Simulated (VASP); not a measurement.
# Fe (Pm-3n) in VASP: single point with PBEsol

Aim: the single point of Fe with PBEsol.

Everything below comes from runs of VASP 6.6.1. Logs are shortened: lines on timing, memory, paths and dates and some standing lists are left out, and cuts for length are marked.

## (1) The cell of the first run

The structure is cubic, space group Pm-3n (No. 223). The conventional cell has a = 4.322 Å, b = 4.322 Å, c = 4.322 Å, α = 90.00°, β = 90.00°, γ = 90.00°. Within 3.2 Å of Fe (site symmetry m-3) lie 12 Fe at 2.42 Å. Fe (site symmetry -4m2) has 14 Fe at 2.16 to 2.65 Å within 2.9 Å.

## (2) Single point, PBEsol

Input file INCAR:

```
PREC = Accurate ; ENCUT = 520
EDIFF = 1E-6 ; ISMEAR = -1
SIGMA = 0.1 ; LREAL = F
LASPH = T ; NELM = 100
ALGO = Normal ; ISIF = 2
LWAVE = F ; LCHARG = T
GGA = PS ; LELF = T
LVHAR = T ; NBANDS = 42
```

Input file KPOINTS:

```
regular mesh
0
Gamma
  8 8 8
```

Input file POSCAR:

```
Fe
1.0
    4.3216904470      0.0000000000      0.0000000000
    0.0000000000      4.3216904470      0.0000000000
    0.0000000000      0.0000000000      4.3216904470
Fe
8
Direct
    0.0000000000      1.0000000000      0.0000000000
    0.5000000000      0.5000000000      0.5000000000
    0.2500000000      1.0000000000      0.5000000000
    0.7500000000      0.0000000000      0.5000000000
    0.5000000000      0.2500000000      0.0000000000
    0.5000000000      0.7500000000      0.0000000000
    1.0000000000      0.5000000000      0.2500000000
    1.0000000000      0.5000000000      0.7500000000
```

Potentials or basis: VASP PAW PBE potentials, release 64 (Fe).

On the command line:

```sh
$ cat potpaw_PBE.64/Fe/POTCAR > POTCAR
$ mpirun -np 1 vasp_std > vasp.out
```

OUTCAR:

```text
PREC = Accurate
   ENCUT = 520
   EDIFF = 1E-6
   ISMEAR = -1
   LREAL = F
   LASPH = T
   NELM = 100
   ISIF = 2
   GGA = PS

 ion  position               nearest neighbor table
   1  0.000  0.000  0.000-   3 2.42   4 2.42   5 2.42   6 2.42   7 2.42   8 2.42   3 2.42   4 2.42
                             7 2.42   8 2.42   5 2.42   6 2.42
   2  0.500  0.500  0.500-   3 2.42   4 2.42   5 2.42   6 2.42   7 2.42   8 2.42   5 2.42   6 2.42
                             3 2.42   4 2.42   7 2.42   8 2.42
   3  0.250  0.000  0.500-   4 2.16   4 2.16   1 2.42   1 2.42   2 2.42   2 2.42   8 2.65   5 2.65
                             5 2.65   6 2.65   6 2.65   7 2.65   8 2.65   7 2.65
   4  0.750  0.000  0.500-   3 2.16   3 2.16   1 2.42   1 2.42   2 2.42   2 2.42   8 2.65   5 2.65
                             5 2.65   6 2.65   6 2.65   7 2.65   8 2.65   7 2.65
   5  0.500  0.250  0.000-   6 2.16   6 2.16   1 2.42   2 2.42   2 2.42   1 2.42   8 2.65   4 2.65
                             3 2.65   4 2.65   3 2.65   7 2.65   7 2.65   8 2.65
   6  0.500  0.750  0.000-   5 2.16   5 2.16   1 2.42   2 2.42   2 2.42   1 2.42   8 2.65   4 2.65
                             3 2.65   4 2.65   3 2.65   7 2.65   7 2.65   8 2.65
   7  0.000  0.500  0.250-   8 2.16   8 2.16   1 2.42   2 2.42   1 2.42   2 2.42   3 2.65   4 2.65
                             5 2.65   3 2.65   4 2.65   6 2.65   5 2.65   6 2.65
   8  0.000  0.500  0.750-   7 2.16   7 2.16   1 2.42   2 2.42   1 2.42   2 2.42   3 2.65   4 2.65
                             5 2.65   3 2.65   4 2.65   6 2.65   5 2.65   6 2.65

  LATTYP: Found a simple cubic cell.
 ALAT       =     4.3216904470

  Lattice vectors:

 A1 = (   4.3216904470,   0.0000000000,   0.0000000000)
 A2 = (   0.0000000000,   4.3216904470,   0.0000000000)
 A3 = (   0.0000000000,   0.0000000000,   4.3216904470)

Analysis of symmetry for initial positions (statically):
=====================================================================
 Subroutine PRICEL returns:
 Original cell was already a primitive cell.

 Routine SETGRP: Setting up the symmetry group for a
 simple cubic supercell.

 Subroutine GETGRP returns: Found 48 space group operations
 (whereof 24 operations were pure point group operations)
 out of a pool of 48 trial point group operations.

The static configuration has the point symmetry T_h .
 The point group associated with its full space group is O_h .

Analysis of symmetry for dynamics (positions and initial velocities):
=====================================================================
 Subroutine PRICEL returns:
 Original cell was already a primitive cell.

 Routine SETGRP: Setting up the symmetry group for a
 simple cubic supercell.

 Subroutine GETGRP returns: Found 48 space group operations
 (whereof 24 operations were pure point group operations)
 out of a pool of 48 trial point group operations.

The dynamic configuration has the point symmetry T_h .
 The point group associated with its full space group is O_h .

 Subroutine INISYM returns: Found 48 space group operations
 (whereof 24 operations are pure point group operations),
 and found     1 'primitive' translations

----------------------------------------------------------------------------------------

                                     Primitive cell

  volume of cell :      80.7162

  direct lattice vectors                    reciprocal lattice vectors
     4.321690447  0.000000000  0.000000000     0.231390937  0.000000000  0.000000000
     0.000000000  4.321690447  0.000000000     0.000000000  0.231390937  0.000000000
     0.000000000  0.000000000  4.321690447     0.000000000  0.000000000  0.231390937

  length of vectors
     4.321690447  4.321690447  4.321690447     0.231390937  0.231390937  0.231390937

  position of ions in fractional coordinates (direct lattice)
     0.000000000  0.000000000  0.000000000
     0.500000000  0.500000000  0.500000000
     0.250000000  0.000000000  0.500000000
     0.750000000  0.000000000  0.500000000
     0.500000000  0.250000000  0.000000000
     0.500000000  0.750000000  0.000000000
     0.000000000  0.500000000  0.250000000
     0.000000000  0.500000000  0.750000000

  ion indices of the primitive-cell ions
   primitive index   ion index
                 1           1
                 2           2
                 3           3
                 4           4
                 5           5
                 6           6
                 7           7
                 8           8

----------------------------------------------------------------------------------------

 KPOINTS: regular mesh

Automatic generation of k-mesh.
 Grid dimensions read from file:
 generate k-points for:    8    8    8

 Generating k-lattice:

  Cartesian coordinates                     Fractional coordinates (reciprocal lattice)
     0.028923867  0.000000000  0.000000000     0.125000000  0.000000000  0.000000000
     0.000000000  0.028923867  0.000000000     0.000000000  0.125000000  0.000000000
     0.000000000  0.000000000  0.028923867     0.000000000  0.000000000  0.125000000

  Length of vectors
     0.028923867  0.028923867  0.028923867

  Shift w.r.t. Gamma in fractional coordinates (k-lattice)
     0.000000000  0.000000000  0.000000000

 Subroutine IBZKPT returns following result:
 ===========================================

 Found     35 irreducible k-points:

 Following reciprocal coordinates:
            Coordinates               Weight
  0.000000  0.000000  0.000000      1.000000
  0.125000  0.000000  0.000000      6.000000
  0.250000  0.000000  0.000000      6.000000
  0.375000  0.000000  0.000000      6.000000
  0.500000  0.000000  0.000000      3.000000
  0.125000  0.125000  0.000000     12.000000
[... 16 lines left out ...]
  0.375000  0.375000  0.125000     24.000000
  0.500000  0.375000  0.125000     24.000000
 [... further k-points ...]
   k-points           NKPTS =     35   k-points in BZ     NKDIM =     35   number of bands    NBANDS=     42
   number of dos      NEDOS =    301   number of ions     NIONS =      8
   total plane-waves  NPLWV =  32768
   dimension x,y,z NGX =    32 NGY =   32 NGZ =   32
   dimension x,y,z NGXF=    64 NGYF=   64 NGZF=   64
   ions per type =               8
   NGX,Y,Z   is equivalent  to a cutoff of  12.31, 12.31, 12.31 a.u.
   NGXF,Y,Z  is equivalent  to a cutoff of  24.62, 24.62, 24.62 a.u.
 SYSTEM =  unknown system
   PREC   = accura    normal or accurate (medium, high low for compatibility)
   ISTART =      0    job   : 0-new  1-cont  2-samecut
   ICHARG =      2    charge: 1-file 2-atom 10-const
   ISPIN  =      1    spin polarized calculation?
   LNONCOLLINEAR =      F non collinear calculations
   LSORBIT =      F    spin-orbit coupling
   LASPH  =      T    aspherical Exc in radial PAW
   ENCUT  =  520.0 eV  38.22 Ry    6.18 a.u.   8.04  8.04  8.04*2*pi/ulx,y,z
   NELM   =    100;   NELMIN=  2; NELMDL= -5     # of ELM steps
   EDIFF  = 0.1E-05   stopping-criterion for ELM
   LREAL  =      F    real-space projection
   EDIFFG = 0.1E-04   stopping-criterion for IOM
   NSW    =      0    number of steps for IOM
   IBRION =     -1    ionic relax: 0-MD 1-quasi-New 2-CG
   NFREE  =      0    steps in history (QN), initial steepest desc. (CG)
   ISIF   =      2    stress and relaxation
   ISYM   =      2    0-nonsym 1-usesym 2-fastsym
   POTIM  = 0.5000    time-step for ionic-motion
   TEBEG  =    0.0;   TEEND  =   0.0 temperature during run
   PSTRESS=    0.0 pullay stress
   NELECT =      64.0000    total number of electrons
   NUPDOWN=      -1.0000    fix difference up-down
   EMIN   =  10.00;   EMAX   =-10.00  energy-range for DOS
   EFERMI =   0.00;   METHOD = LEGACY
   ISMEAR =    -1;   SIGMA  =   0.10  broadening in eV -4-tet -1-fermi 0-gaus
   EFERMI_NEDOS =   21; number of points for ismear=-14 and -15
   IALGO  =     38    algorithm
   IMIX   =      4    mixing-type and parameters
     AMIX     =   0.40;   BMIX     =  1.00
     AMIX_MAG =   1.60;   BMIX_MAG =  1.00
  volume/ion in A,a.u.               =      10.09        68.09
  Fermi-wavevector in a.u.,A,eV,Ry     =   1.515239  2.863387 31.238289  2.295950
  Thomas-Fermi vector in A             =   2.624789
   LORBIT       =      0    0 simple, 1 ext, 2 COOP (PROOUT), +10 PAW based schemes
   GGA     = PS    functional components
   LHFCALC =     F    Hartree Fock is set to
   AEXX    =    0.0000 exact exchange contribution
   IVDW    =     0    specifies the selected vdW correction
   LEPSILON=     F    determine dielectric tensor
   LRPA    =     F    only Hartree local field effects (RPA)
 non-spin polarized calculation
  energy-cutoff  :      520.00
  volume of cell :       80.72
 maximum number of plane-waves:      2216
   NGX = 17   NGY = 17   NGZ = 17

 number of electron      63.9999998 magnetization

 Free energy of the ion-electron system (eV)
  ---------------------------------------------------
  ext. energy  EPLUGINS =         0.00000000
  ---------------------------------------------------
  free energy    TOTEN  =       -69.76014675 eV

  energy without entropy =      -69.19294614  energy(sigma->0) =      -69.47654645

 E-fermi :   7.0168     XC(G=0): -13.9940

 val. band max:        7.0093257527   @ k =   0.5000   0.5000   0.0000
 cond. band min:       7.0222217711   @ k =   0.3750   0.3750   0.1250
 fundamental gap:      0.0128960184
 Fermi energy:         7.0168394619

 k-point     1 :       0.0000    0.0000    0.0000
  band No.  band energies     occupation
      1      -2.1379      2.00000
      2       1.8968      2.00000
      3       1.8968      2.00000
      4       2.7148      2.00000
      5       2.8509      2.00000
      6       2.8509      2.00000
[... 34 lines left out ...]
     41       7.9186      0.00024
     42       9.6096      0.00000

 k-point     2 :       0.1250    0.0000    0.0000
  band No.  band energies     occupation
      1      -1.9960      2.00000
      2       1.8063      2.00000
      3       1.9947      2.00000
      4       2.4013      2.00000
      5       2.8330      2.00000
      6       2.8330      2.00000
[... 979 lines left out ...]
     41       7.8845      0.00034
     42       8.0066      0.00010

 k-point    24 :       0.5000    0.3750    0.1250
  band No.  band energies     occupation
      1       0.9359      2.00000
      2       0.9645      2.00000
      3       1.8764      2.00000
      4       2.0285      2.00000
      5       2.3522      2.00000
      6       2.4283      2.00000
[... 34 lines left out ...]
     41       7.8509      0.00048
     42       8.2017      0.00001

 [... further k-points ...]
[... 5 lines left out ...]
  --------------------------------------------------------------------------------------
  -------------------------------------------------------------------------------------
  Total       -0.2775973     -0.2775973     -0.2775973     -0.0000000     -0.0000000      0.0000000
  in kB       -5.5101674     -5.5101674     -5.5101674     -0.0000000     -0.0000000      0.0000000
  external PRESSURE =      -5.5101674 kB  Pullay stress =       0.0000000 kB

 VOLUME and BASIS-vectors are now :
 -----------------------------------------------------------------------------
  energy-cutoff  :      520.00
  volume of cell :       80.72
      direct lattice vectors                 reciprocal lattice vectors
     4.321690447  0.000000000  0.000000000     0.231390937  0.000000000  0.000000000
     0.000000000  4.321690447  0.000000000     0.000000000  0.231390937  0.000000000
     0.000000000  0.000000000  4.321690447     0.000000000  0.000000000  0.231390937

 POSITION                                       TOTAL-FORCE (eV/Angst)
 -----------------------------------------------------------------------------------
      0.00000      0.00000      0.00000        -0.000000      0.000000     -0.000000
      2.16085      2.16085      2.16085        -0.000000      0.000000     -0.000000
      1.08042      0.00000      2.16085        -0.000000     -0.000000     -0.000000
      3.24127      0.00000      2.16085         0.000000     -0.000000      0.000000
      2.16085      1.08042      0.00000         0.000000      0.000000      0.000000
      2.16085      3.24127      0.00000        -0.000000     -0.000000     -0.000000
      0.00000      2.16085      1.08042        -0.000000      0.000000      0.000000
      0.00000      2.16085      3.24127        -0.000000      0.000000     -0.000000
 -----------------------------------------------------------------------------------
    total drift:                                0.000000     -0.000000      0.000000

  FREE ENERGIE OF THE ION-ELECTRON SYSTEM (eV)
  ---------------------------------------------------
  free  energy   TOTEN  =       -69.7601467540 eV

  energy  without entropy=      -69.1929461434  energy(sigma->0) =      -69.47654645
```

It used 260 s of CPU time on 1 thread of AMD EPYC 7R13 Processor (Zen 3), with other jobs on the host.

Results:

| Property | Result |
| --- | --- |
| Free energy | -69.7601 eV |
| Pressure | -0.6 GPa |
| Band gap on the k mesh | zero (band 32 reaches 7.42 eV, above the bottom of band 33 at 6.82 eV) |

Levels at points of the mesh, in eV from the Fermi level:
```
           k point  band 28  band 29  band 30  band 31  band 32  band 33  band 34  band 35  band 36  band 37
(0.00, 0.00, 0.00)    -0.51    -0.37    -0.37    -0.37    -0.20    -0.20     0.22     0.22     0.59     0.59
(0.50, 0.00, 0.00)    -0.86    -0.67    -0.67    -0.14    -0.14     0.27     0.27     0.29     0.29     0.39
(0.50, 0.50, 0.00)    -0.59    -0.31    -0.12    -0.11    -0.01    -0.01     0.05     0.32     0.32     0.48
(0.50, 0.50, 0.50)    -0.63    -0.63    -0.63     0.40     0.40     0.40     0.40     0.40     0.40     0.51
```

Caveat: the PAW data sets were made with another functional, which shifts forces and pressure a little; the run has no spin polarisation. Spin polarisation is off, so any magnetic state and its effect on volume and gap are missing.
